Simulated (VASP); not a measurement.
A run of VASP 6.6.1 is set up as follows.

INCAR

```
PREC = Accurate
ENCUT = 600
EDIFF = 1E-6
ISMEAR = 0
SIGMA = 0.1
LREAL = False
LASPH = True
NELM = 200
ALGO = Normal
ISIF = 2
LWAVE = False
LCHARG = False
ISPIN = 2
MAGMOM = 0.03 0.77 0.37 0.57 0.57
LORBIT = 11
LMAXMIX = 4
GGA = PE
NBANDS = 29
GGA_COMPAT = False
```

Contents of KPOINTS:

```
Automatic mesh
0
Gamma
  4 4 4
```

Contents of POSCAR:

```
SiWSN2
1.0
    4.1655775900      0.0000000000      0.0000000000
    0.0000000000      4.1655775900      0.0000000000
    0.0000000000      0.0000000000      4.2957686300
Si W S N
1 1 1 2
Direct
    0.5000000000      0.5000000000      0.5000000000
    0.5000000000      0.5000000000      0.0000000000
    0.0000000000      0.0000000000      0.0000000000
    0.5000000000      0.0000000000      0.5000000000
    0.0000000000      0.5000000000      0.5000000000
```

Potentials or basis: VASP PAW PBE potentials, release 64 (Si, W_sv, S, N).

Command:

```sh
$ cat potpaw_PBE.64/Si/POTCAR potpaw_PBE.64/W_sv/POTCAR potpaw_PBE.64/S/POTCAR potpaw_PBE.64/N/POTCAR > POTCAR
$ mpirun -np 1 vasp_std > vasp.out
```

(1) Estimate the pressure.

(2) Estimate the site moments.

(3) What does it give for the net moment?

## Answers

(1) -3.9 GPa.

(2) Si +0.02; W +1.14; S +0.24; N +0.45 μB.

(3) 3.09 μB per cell.

Caveat: the k points lie up to 0.38 Å⁻¹ apart.

Cost: the PBE single point behind this (5 atoms in its input) took 2.1 min of wall time on one MPI rank of Intel Xeon 8481C. The host was shared with other jobs, which can slow a run.
